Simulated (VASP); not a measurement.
# Al in VASP: single point with PBEsol

Aim: the single point of Al with PBEsol.

Everything below comes from runs of VASP 6.6.1. Logs are shortened: lines on timing, memory, paths and dates and some standing lists are left out, and cuts for length are marked.

**1. The cell of the first run**

The cell holds a slab with vacuum, 4 atoms: a = 2.926 Å, b = 2.926 Å, c = 29.204 Å, α = 90.00°, β = 90.00°, γ = 120.00°.

**2. Single point, PBEsol**

Input file INCAR:

```
ALGO = Normal
DIPOL = 0.5 0.5 0.663
EDIFF = 1E-6
ENCUT = 400
GGA = PS
GGA_COMPAT = False
IDIPOL = 3
ISIF = 2
ISMEAR = 1
LASPH = True
LCHARG = True
LDIPOL = True
LELF = True
LREAL = False
LVACPOTAV = True
LVHAR = True
LWAVE = False
NBANDS = 14
NELM = 120
NELMDL = -8
PREC = Accurate
SIGMA = 0.1
```

Input file KPOINTS:

```
k-points
0
Gamma
  15 15 1
```

Input file POSCAR:

```
Al
1.0
    2.9261087288      0.0000000000      0.0000000000
   -1.4630543644      2.5340844934      0.0000000000
    0.0000000000      0.0000000000     29.2040166499
Al
4
Direct
    0.3333333333      0.6666666667      0.5454401122
    1.0000000000      0.0000000000      0.6231998950
    0.6666666667      0.3333333333      0.7027446365
    0.3333333333      0.6666666667      0.7817661282
```

Potentials or basis: VASP PAW PBE potentials, release 64 (Al).

Command:

```bash
$ cat potpaw_PBE.64/Al/POTCAR > POTCAR
$ mpirun -np 1 vasp_std > vasp.out
```

OUTCAR:

```text
EDIFF = 1E-6
   ENCUT = 400
   GGA = PS
   ISIF = 2
   ISMEAR = 1
   LASPH = True
   LREAL = False
   NELM = 120
   NELMDL = -8
   PREC = Accurate

 ion  position               nearest neighbor table
   1  0.333  0.667  0.545-   2 2.83   2 2.83   2 2.83
   2  0.000  0.000  0.623-   1 2.83   1 2.83   1 2.83   3 2.87   3 2.87   3 2.87
   3  0.667  0.333  0.703-   4 2.86   4 2.86   4 2.86   2 2.87   2 2.87   2 2.87
   4  0.333  0.667  0.782-   3 2.86   3 2.86   3 2.86

  LATTYP: Found a hexagonal cell.
 ALAT       =     2.9261087288
 C/A-ratio  =     9.9804960638

  Lattice vectors:

 A1 = (   2.9261087288,   0.0000000000,   0.0000000000)
 A2 = (  -1.4630543644,   2.5340844934,   0.0000000000)
 A3 = (   0.0000000000,   0.0000000000,  29.2040166499)

Analysis of symmetry for initial positions (statically):
=====================================================================
 Subroutine PRICEL returns:
 Original cell was already a primitive cell.

 Routine SETGRP: Setting up the symmetry group for a
 hexagonal supercell.

 Subroutine GETGRP returns: Found  6 space group operations
 (whereof  6 operations were pure point group operations)
 out of a pool of 24 trial point group operations.

The static configuration has the point symmetry C_3v.

Analysis of symmetry for dynamics (positions and initial velocities):
=====================================================================
 Subroutine PRICEL returns:
 Original cell was already a primitive cell.

 Routine SETGRP: Setting up the symmetry group for a
 hexagonal supercell.

 Subroutine GETGRP returns: Found  6 space group operations
 (whereof  6 operations were pure point group operations)
 out of a pool of 24 trial point group operations.

The dynamic configuration has the point symmetry C_3v.

 Subroutine INISYM returns: Found  6 space group operations
 (whereof  6 operations are pure point group operations),
 and found     1 'primitive' translations

----------------------------------------------------------------------------------------

                                     Primitive cell

  volume of cell :     216.5480

  direct lattice vectors                    reciprocal lattice vectors
     2.926108729  0.000000000  0.000000000     0.341750800  0.197309917  0.000000000
    -1.463054364  2.534084493  0.000000000     0.000000000  0.394619833  0.000000000
     0.000000000  0.000000000 29.204016650     0.000000000  0.000000000  0.034241865

  length of vectors
     2.926108729  2.926108729 29.204016650     0.394619833  0.394619833  0.034241865

  position of ions in fractional coordinates (direct lattice)
     0.333333333  0.666666667  0.545440112
     0.000000000  0.000000000  0.623199895
     0.666666667  0.333333333  0.702744637
     0.333333333  0.666666667  0.781766128

  ion indices of the primitive-cell ions
   primitive index   ion index
                 1           1
                 2           2
                 3           3
                 4           4

----------------------------------------------------------------------------------------

 KPOINTS: k-points

Automatic generation of k-mesh.
 Grid dimensions read from file:
 generate k-points for:   15   15    1

 Generating k-lattice:

  Cartesian coordinates                     Fractional coordinates (reciprocal lattice)
     0.022783387  0.013153994  0.000000000     0.066666667  0.000000000  0.000000000
     0.000000000  0.026307989  0.000000000     0.000000000  0.066666667  0.000000000
     0.000000000  0.000000000  0.034241865     0.000000000  0.000000000  1.000000000

  Length of vectors
     0.026307989  0.026307989  0.034241865

  Shift w.r.t. Gamma in fractional coordinates (k-lattice)
     0.000000000  0.000000000  0.000000000

 Subroutine IBZKPT returns following result:
 ===========================================

 Found     27 irreducible k-points:

 Following reciprocal coordinates:
            Coordinates               Weight
  0.000000  0.000000  0.000000      1.000000
  0.066667  0.000000  0.000000      6.000000
  0.133333  0.000000  0.000000      6.000000
  0.200000  0.000000  0.000000      6.000000
  0.266667  0.000000  0.000000      6.000000
  0.333333  0.000000  0.000000      6.000000
[... 16 lines left out ...]
  0.333333  0.200000  0.000000     12.000000
  0.400000  0.200000  0.000000      6.000000
 [... further k-points ...]
   k-points           NKPTS =     27   k-points in BZ     NKDIM =     27   number of bands    NBANDS=     14
   number of dos      NEDOS =    301   number of ions     NIONS =      4
   total plane-waves  NPLWV =  76800
   dimension x,y,z NGX =    20 NGY =   20 NGZ =  192
   dimension x,y,z NGXF=    40 NGYF=   40 NGZF=  384
   ions per type =               4
   NGX,Y,Z   is equivalent  to a cutoff of  11.36, 11.36, 10.93 a.u.
   NGXF,Y,Z  is equivalent  to a cutoff of  22.73, 22.73, 21.86 a.u.
 SYSTEM =  unknown system
   PREC   = accura    normal or accurate (medium, high low for compatibility)
   ISTART =      0    job   : 0-new  1-cont  2-samecut
   ICHARG =      2    charge: 1-file 2-atom 10-const
   ISPIN  =      1    spin polarized calculation?
   LNONCOLLINEAR =      F non collinear calculations
   LSORBIT =      F    spin-orbit coupling
   LASPH  =      T    aspherical Exc in radial PAW
   ENCUT  =  400.0 eV  29.40 Ry    5.42 a.u.   4.77  4.77 47.62*2*pi/ulx,y,z
   NELM   =    120;   NELMIN=  2; NELMDL= -8     # of ELM steps
   EDIFF  = 0.1E-05   stopping-criterion for ELM
   LREAL  =      F    real-space projection
   EDIFFG = 0.1E-04   stopping-criterion for IOM
   NSW    =      0    number of steps for IOM
   IBRION =     -1    ionic relax: 0-MD 1-quasi-New 2-CG
   NFREE  =      0    steps in history (QN), initial steepest desc. (CG)
   ISIF   =      2    stress and relaxation
   ISYM   =      2    0-nonsym 1-usesym 2-fastsym
   POTIM  = 0.5000    time-step for ionic-motion
   TEBEG  =    0.0;   TEEND  =   0.0 temperature during run
   PSTRESS=    0.0 pullay stress
   NELECT =      12.0000    total number of electrons
   NUPDOWN=      -1.0000    fix difference up-down
   EMIN   =  10.00;   EMAX   =-10.00  energy-range for DOS
   EFERMI =   0.00;   METHOD = LEGACY
   ISMEAR =     1;   SIGMA  =   0.10  broadening in eV -4-tet -1-fermi 0-gaus
   EFERMI_NEDOS =   21; number of points for ismear=-14 and -15
   IALGO  =     38    algorithm
   IMIX   =      4    mixing-type and parameters
     AMIX     =   0.40;   BMIX     =  1.00
     AMIX_MAG =   1.60;   BMIX_MAG =  1.00
  volume/ion in A,a.u.               =      54.14       365.33
  Fermi-wavevector in a.u.,A,eV,Ry     =   0.624143  1.179459  5.300205  0.389554
  Thomas-Fermi vector in A             =   1.684596
   LORBIT       =      0    0 simple, 1 ext, 2 COOP (PROOUT), +10 PAW based schemes
   GGA     = PS    functional components
   LHFCALC =     F    Hartree Fock is set to
   AEXX    =    0.0000 exact exchange contribution
   IVDW    =     0    specifies the selected vdW correction
   LEPSILON=     F    determine dielectric tensor
   LRPA    =     F    only Hartree local field effects (RPA)
 non-spin polarized calculation
 Methfessel and Paxton  Order N= 1 SIGMA  =   0.10
  energy-cutoff  :      400.00
  volume of cell :      216.55
 maximum number of plane-waves:      3956
 NGX is ok and might be reduce to    20

 dipolmoment           0.000000      0.000000      0.000972 electrons x Angstroem

 number of electron      12.0000000 magnetization

 dipolmoment           0.000000      0.000000     -0.000628 electrons x Angstroem

 Free energy of the ion-electron system (eV)
  ---------------------------------------------------
  ext. energy  EPLUGINS =         0.00000000
  ---------------------------------------------------
  free energy    TOTEN  =       -15.36819246 eV

  energy without entropy =      -15.36468527  energy(sigma->0) =      -15.36702340

 E-fermi :  -0.3349     XC(G=0):  -3.8388

 val. band max:       -0.3446452244   @ k =   0.3333   0.2000   0.0000
 cond. band min:      -0.3155732924   @ k =   0.2667   0.2000   0.0000
 fundamental gap:      0.0290719320
 Fermi energy:        -0.3349397070

 k-point     1 :       0.0000    0.0000    0.0000
  band No.  band energies     occupation
      1     -10.8833      2.00000
      2      -9.8477      2.00000
      3      -8.1128      2.00000
      4      -5.8409      2.00000
      5      -3.4348      2.00000
      6      -0.5074      2.03496
      7       2.0408      0.00000
      8       3.3708      0.00000
      9       3.6737      0.00000
     10       4.3167      0.00000
     11       4.4186      0.00000
     12       5.7692      0.00000
     13       5.7879      0.00000
     14       7.6409      0.00000

 k-point     2 :       0.0667    0.0000    0.0000
  band No.  band energies     occupation
      1     -10.7811      2.00000
      2      -9.7461      2.00000
      3      -8.0119      2.00000
      4      -5.7401      2.00000
      5      -3.3389      2.00000
      6      -0.4118      1.96328
      7       2.1359      0.00000
      8       3.4715      0.00000
      9       3.7768      0.00000
     10       4.4163      0.00000
     11       4.5196      0.00000
     12       5.8663      0.00000
     13       5.8816      0.00000
     14       7.6914      0.00000

 k-point     3 :       0.1333    0.0000    0.0000
  band No.  band energies     occupation
      1     -10.4750      2.00000
      2      -9.4417      2.00000
      3      -7.7098      2.00000
      4      -5.4384      2.00000
      5      -3.0516      2.00000
      6      -0.1273     -0.01240
      7       2.4136      0.00000
      8       3.7684      0.00000
      9       4.0839      0.00000
     10       4.6998      0.00000
     11       4.8134      0.00000
     12       5.6247      0.00000
     13       6.1500      0.00000
     14       6.1866      0.00000

 k-point     4 :       0.2000    0.0000    0.0000
  band No.  band energies     occupation
      1      -9.9662      2.00000
      2      -8.9358      2.00000
      3      -7.2080      2.00000
      4      -4.9382      2.00000
      5      -2.5742      2.00000
      6       0.3324     -0.00000
      7       2.7180      0.00000
      8       3.4631      0.00000
      9       4.1656      0.00000
     10       4.3499      0.00000
     11       4.6123      0.00000
     12       5.2333      0.00000
     13       5.3615      0.00000
     14       5.8349      0.00000

 k-point     5 :       0.2667    0.0000    0.0000
  band No.  band energies     occupation
      1      -9.2569      2.00000
      2      -8.2307      2.00000
      3      -6.5089      2.00000
      4      -4.2441      2.00000
      5      -1.9127      2.00000
      6       0.6975     -0.00000
      7       1.3427     -0.00000
      8       2.1117      0.00000
      9       3.4606      0.00000
     10       3.8943      0.00000
     11       5.0036      0.00000
[... 276 lines left out ...]
 k-point    22 :       0.2667    0.2000    0.0000
  band No.  band energies     occupation
      1      -7.1494      2.00000
      2      -6.1373      2.00000
      3      -4.4401      2.00000
      4      -2.2553      2.00000
      5      -1.2843      2.00000
      6      -0.3156      0.67893
      7      -0.0037     -0.00003
      8       0.3760     -0.00000
      9       1.0633     -0.00000
     10       1.5299     -0.00000
     11       2.8700      0.00000
     12       3.1926      0.00000
     13       3.8258      0.00000
     14       5.1024      0.00000

 k-point    23 :       0.3333    0.2000    0.0000
  band No.  band energies     occupation
      1      -5.9591      2.00000
      2      -4.9579      2.00000
      3      -3.3019      2.00000
      4      -3.0403      2.00000
      5      -2.0551      2.00000
      6      -0.9905      2.00000
      7      -0.3446      1.16342
      8      -0.1229     -0.01063
      9       0.8963     -0.00000
     10       1.3688     -0.00000
     11       2.0184      0.00000
     12       2.6936      0.00000
     13       4.0904      0.00000
     14       4.3609      0.00000

 k-point    24 :       0.4000    0.2000    0.0000
  band No.  band energies     occupation
      1      -4.6043      2.00000
      2      -4.5650      2.00000
      3      -3.6314      2.00000
      4      -3.5884      2.00000
      5      -2.1290      2.00000
      6      -1.6092      2.00000
      7      -0.3574      1.36989
      8       0.0600     -0.00000
      9       0.6733     -0.00000
     10       1.0721     -0.00000
     11       2.3596      0.00000
     12       2.6642      0.00000
     13       2.8925      0.00000
     14       4.6224      0.00000

 [... further k-points ...]

------------------------ aborting loop because EDIFF is reached ----------------------------------------

  FORCE on cell =-STRESS in cart. coord.  units (eV):
  Direction    XX          YY          ZZ          XY          YZ          ZX
  --------------------------------------------------------------------------------------
  -------------------------------------------------------------------------------------
  Total       -2.9059898     -2.9059898     -0.7607064     -0.0000000      0.0000000      0.0000000
  in kB      -21.5005975    -21.5005975     -5.6282520     -0.0000000      0.0000000      0.0000000
  external PRESSURE =     -16.2098156 kB  Pullay stress =       0.0000000 kB

 VOLUME and BASIS-vectors are now :
 -----------------------------------------------------------------------------
  energy-cutoff  :      400.00
  volume of cell :      216.55
      direct lattice vectors                 reciprocal lattice vectors
     2.926108729  0.000000000  0.000000000     0.341750800  0.197309917  0.000000000
    -1.463054364  2.534084493  0.000000000     0.000000000  0.394619833  0.000000000
     0.000000000  0.000000000 29.204016650     0.000000000  0.000000000  0.034241865

 POSITION                                       TOTAL-FORCE (eV/Angst)
 -----------------------------------------------------------------------------------
     -0.00000      1.68939     15.92904        -0.000000      0.000000     -0.006683
      0.00000      0.00000     18.19994        -0.000000      0.000000      0.236971
      1.46305      0.84469     20.52297         0.000000     -0.000000     -0.130526
     -0.00000      1.68939     22.83071         0.000000      0.000000     -0.099762
 -----------------------------------------------------------------------------------
    total drift:                               -0.000000      0.000000      0.000028

  FREE ENERGIE OF THE ION-ELECTRON SYSTEM (eV)
  ---------------------------------------------------
  free  energy   TOTEN  =       -15.3681924575 eV

  energy  without entropy=      -15.3646852747  energy(sigma->0) =      -15.36702340

 vacuum level on the upper side and lower side of the slab         3.716         3.732
```

Wall time 1.8 min (1 thread of Intel Xeon 8481C, shared host); peak memory 0.27 GiB.

Results:

- Free energy: -15.3682 eV
- Largest force: 0.237 eV/Å
- Band gap on the k mesh: zero (bands 6 and 7 overlap by 1.92 eV)

Forces on the atoms (eV/Å):
```
Al   0.000  0.000 -0.007
Al   0.000  0.000  0.237
Al   0.000  0.000 -0.131
Al   0.000  0.000 -0.100
```

Levels at points of the mesh, in eV from the Fermi level:
```tsv
k point	band 2	band 3	band 4	band 5	band 6	band 7	band 8	band 9	band 10	band 11
(0.00, 0.00, 0.00)	-9.51	-7.78	-5.51	-3.10	-0.17	2.38	3.71	4.01	4.65	4.75
```

Caveat: the PAW data sets were made with another functional, which shifts forces and pressure a little.

The gap in the log of VASP goes by the Fermi energy; the results here count the filled bands.